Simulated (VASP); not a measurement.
Li3Be2: single point with PBE

Crystal: Li3Be2.

```xyz
10
Lattice="0.0000 4.4967 4.4967 4.4967 0.0000 4.4967 4.4967 4.4967 0.0000" Properties=species:S:1:pos:R:3 pbc="T T T"
Li    5.6209    5.6209    5.6209
Li    3.3725    3.3725    5.6209
Li    3.3725    5.6209    3.3725
Li    5.6209    3.3725    3.3725
Li    2.2484    2.2484    2.2484
Li    0.0000    0.0000    0.0000
Be    1.1242    1.1242    1.1242
Be    3.3725    3.3725    1.1242
Be    3.3725    1.1242    3.3725
Be    1.1242    3.3725    3.3725
```

```yaml
Program: VASP 6.6.1
Task: single point
Functional: PBE
Potentials_or_basis: VASP PAW PBE potentials, release 64 (Li_sv, Be)
Cutoff: 520 eV
k_mesh: 8 × 8 × 8
Occupations: gaussian, width 0.1 eV
Spin: no spin polarisation
```

* Band gap on the k mesh: zero (bands 13 and 14 overlap by 1.94 eV)

Levels at points of the mesh, in eV from the Fermi level:
| k point | band 10 | band 11 | band 12 | band 13 | band 14 | band 15 | band 16 | band 17 |
| --- | --- | --- | --- | --- | --- | --- | --- | --- |
| (0.00, 0.00, 0.00) | -1.50 | -1.37 | -1.37 | -1.37 | -0.83 | 0.21 | 0.21 | 1.08 |
| (0.50, 0.00, 0.00) | -2.13 | -1.10 | -0.93 | -0.93 | 0.31 | 1.59 | 1.67 | 1.71 |
| (0.50, 0.50, 0.00) | -2.74 | -1.52 | -1.52 | 1.11 | 1.11 | 1.50 | 1.50 | 1.90 |

Run time: 63 s on 1 thread of AMD EPYC 9R45 96-Core Processor (Zen 5), on a shared host, peak memory 0.32 GiB.
